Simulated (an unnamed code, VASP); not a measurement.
# Cu: VASP beside the unnamed code

```xyz
1
Lattice="-1.5093 1.5093 1.2954 1.5093 -1.5093 1.2954 1.5093 1.5093 -1.2954" Properties=species:S:1:pos:R:3 pbc="T T T"
Cu    0.0000    0.0000    0.0000
```

Alike in both runs: task single point; functional LDA; k mesh 24 × 24 × 24; occupations gaussian, width 0.15 eV; no spin polarisation.

```csv
,VASP,unnamed code
version,VASP 6.6.1,unnamed code
potentials or method,"VASP PAW LDA potentials, release 64 (Cu)","scalar-relativistic, plane waves, PAW"
plane-wave cutoff (eV),520,520
valence electrons in the cell,11,19
```

VASP gave:

| Property | Result |
| --- | --- |
| gap on the k mesh at the Fermi level (eV) | none |
| pressure (GPa) | -10.4 |
| traceless stress, the component that is largest in VASP (GPa) | 1.65 |

Q: Which values does the unnamed code return?

A: gap on the k mesh at the Fermi level (eV): none; pressure (GPa): -11.2; traceless stress, the component that is largest in VASP (GPa): 1.62.

The unnamed code warns that its potentials were made for another functional, while VASP's fit it. LDA's correlation is that of Perdew and Zunger in VASP and of Perdew and Wang (1992) in the unnamed code. A gap of «none» marks a metal or a gap that the smearing closes. VASP's potentials hold 11 valence electrons a cell and the unnamed code's 19, so a difference there can come from the potentials and not from the codes.

Run times:

- unnamed code: 4.8 s of wall time on 1 thread of an AMD EPYC 9R45 (Zen 5), started by `dft run input.yaml --threads 1 --pin off --max-ram 2048MiB --backend cpu --events-out ev --progress --plain --runs-dir out`.

Each time is that of a single run on a host shared with other jobs, which can slow it. A time includes anything else that the run computed. The unnamed code was a development build.
